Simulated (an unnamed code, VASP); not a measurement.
Two plane-wave programs on Zn2SnO

```
CELL_PARAMETERS angstrom
4.22256 0.00000 0.00000
-2.11128 3.65684 0.00000
0.00000 0.00000 5.50414
ATOMIC_POSITIONS crystal
Zn 0.00000 0.00000 0.00000
Zn 0.33333 0.66667 0.50000
Sn 0.33333 0.66667 0.00000
O 0.66667 0.33333 0.50000
```

Alike in both runs: functional PBE; k mesh 12 × 12 × 8; occupations gaussian, width 0.1 eV; no spin polarisation.

The unnamed code relaxed the structure, and its values are those at the end. VASP's run is a single point on that final structure, the one shown.

```csv
,VASP,unnamed code
version,VASP 6.6.1,unnamed code
potentials or method,"VASP PAW PBE potentials, release 64 (Zn, Sn_d, O)","scalar-relativistic, plane waves, PAW"
plane-wave cutoff (eV),600,420
valence electrons in the cell,44,44
```

|  | VASP | unnamed code | unnamed code less VASP |
| --- | --- | --- | --- |
| gap on the k mesh at the Fermi level (eV) | none | none | - |
| pressure (GPa) | 0.1 | 0.0 | -0.06 |

A gap of «none» marks a metal or a gap that the smearing closes.

Cost of the runs:

- unnamed code: 263 s of wall time on 1 thread of an Intel Xeon at 2.5 GHz (Skylake/Cascade Lake), started by `dft run input.yaml --threads 1 --pin off --max-ram 2560MiB --backend cpu --events-out ev --progress --plain --runs-dir out`.

Each run was timed once on a host shared with other jobs, which can slow it. The unnamed code's time covers its whole relaxation, of 4 steps. The unnamed code was a development build. These times show the scale of the cost.
